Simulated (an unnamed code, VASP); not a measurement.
One calculation of As, two programs

```xyz
6
Lattice="2.7182 -2.8225 0.0000 2.7182 2.8225 0.0000 -0.9857 0.0000 6.1663" Properties=species:S:1:pos:R:3 pbc="T T T"
As    1.2884    0.8305    2.3312
As    3.6552    0.8305    0.7519
As    3.1624   -0.8305    3.8351
As    0.7956   -0.8305    5.4144
As    1.3591    1.4113    0.0000
As    0.8663   -1.4113    3.0832
```

Alike in both runs: task relaxation of cell and atoms; functional PBE; k mesh 4 × 4 × 4; occupations gaussian, width 0.1 eV; no spin polarisation.

|  | VASP | unnamed code |
| --- | --- | --- |
| version | VASP 6.6.1 | unnamed code |
| potentials or method | VASP PAW PBE potentials, release 64 (As), cutoff 600 eV | scalar-relativistic, plane waves, PAW |
| valence electrons in the cell | 30 | 90 |

The unnamed code gave:

| Property | Result |
| --- | --- |
| gap on the k mesh at the Fermi level, each at its own relaxed structure (eV) | none |
| relaxed volume (Å³/atom) | 21.76 |
| relaxed length of the cell vector where the two differ most in proportion (Å) | 7.137 |

Task: Which values does VASP return?

Result: gap on the k mesh at the Fermi level, each at its own relaxed structure (eV): none; relaxed volume (Å³/atom): 23.06; relaxed length of the cell vector where the two differ most in proportion (Å): 6.988.

A gap of «none» marks a metal or a gap that the smearing closes. One of these differences is far larger than is usual between the two programs; its cause wasn't traced. VASP's potentials hold 30 valence electrons a cell and the unnamed code's 90, so a difference there can come from the potentials and not from the codes.

The k mesh is coarse, so the values compare programs but aren't converged. Noted on VASP's run: the volume moved by over 15 %.

Time and hardware:

|  | VASP | unnamed code |
| --- | --- | --- |
| wall time | not given | 253 s |
| run on | 1 core | 1 thread |
| processor | AMD EPYC 9R45 (Zen 5) | Arm Neoverse N1 |
| launch command | `mpirun -np 1 vasp_std > vasp.out` | `dft run input.yaml --threads 1 --pin off --max-ram 2560MiB --backend cpu --events-out ev --progress --plain --runs-dir out` |

Each time is that of a single run on a shared host, so it is rough. The unnamed code's time covers its whole relaxation, of 16 steps. The unnamed code was a development build. These times show the scale of the cost.
